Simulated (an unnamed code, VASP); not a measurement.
## One calculation of HfH3, two programs

The input INCAR:

```
PREC     = Accurate       # precision mode
ENCUT    = 520            # plane-wave cutoff, eV
EDIFF    = 1E-6           # SCF threshold, eV
ISMEAR   = 0              # smearing method
SIGMA    = 0.1            # smearing width, eV
LREAL    = False          # projectors in reciprocal space
LASPH    = True           # aspherical terms in the spheres
NELM     = 100            # most SCF steps
ALGO     = Normal         # electronic algorithm
ISIF     = 2              # what is computed and relaxed
LWAVE    = False          # write WAVECAR
LCHARG   = False          # write CHGCAR
GGA      = PS             # functional
NBANDS   = 14             # bands
```

The input KPOINTS:

```
regular mesh
0
Gamma
  10 10 12
```

Contents of POSCAR:

```
HfH3
1.0
   -1.5173718024      1.5127131873      3.0645248884
    1.5000962181     -1.5230054969      3.0610113946
    1.5468286046      1.5524622992     -3.0697032564
Hf H
1 3
Direct
   -0.0024305493     -0.0042840789     -0.0091115044
    0.7327366297      0.2575173375      0.4856980368
    0.2215217176      0.7214417898      0.4819484928
    0.5036319239      0.5125146431     -0.0209624567
```

Input for the unnamed code:

```yaml
crystal:
  lattice:
    - [-1.5173718024, 1.5127131873, 3.0645248884]
    - [1.5000962181, -1.5230054969, 3.0610113946]
    - [1.5468286046, 1.5524622992, -3.0697032564]
  atoms:
    - { symbol: Hf, position: [-0.0024305493, -0.0042840789, -0.0091115044] }
    - { symbol: H, position: [0.7327366297, 0.2575173375, 0.4856980368] }
    - { symbol: H, position: [0.2215217176, 0.7214417898, 0.4819484928] }
    - { symbol: H, position: [0.5036319239, 0.5125146431, -0.0209624567] }
basis:
  ecutwfc: 420
kpoints:
  mp_grid: { grid: [10, 10, 12] }
hamiltonian:
  xc: pbesol
scf:
  occupations: { method: gaussian, width: 0.1 }
output:
  forces: true
  stress: true
  eigenvalues: true
```

Change from the starting cell: all atoms moved at random (sigma 0.07 Å), cell strained at random (1 %).

Alike in both runs: task single point; functional PBEsol; k mesh 10 × 10 × 12; occupations gaussian, width 0.1 eV; no spin polarisation.

```csv
,VASP,unnamed code
version,VASP 6.6.1,unnamed code
potentials or method,"VASP PAW PBE potentials, release 64 (Hf_pv, H)","scalar-relativistic, plane waves, PAW"
plane-wave cutoff (eV),520,420
valence electrons in the cell,13,29
```

|  | VASP | unnamed code | unnamed code less VASP |
| --- | --- | --- | --- |
| gap on the k mesh at the Fermi level (eV) | none | none | - |
| pressure (GPa) | -5.5 | -4.5 | +0.96 |
| traceless stress, the component that is largest in VASP (GPa) | -3.55 | -3.62 | -0.068 |
| rms of the force components (eV/Å) | 0.210 | 0.209 | -0.0010 |

VASP's potentials were made for PBE, not for PBEsol. Atom by atom the forces differ by 0.002 eV/Å (rms over components). A gap of «none» marks a metal or a gap that the smearing closes. VASP's potentials hold 13 valence electrons a cell and the unnamed code's 29, so a difference there can come from the potentials and not from the codes.

Spin-orbit coupling is off throughout.
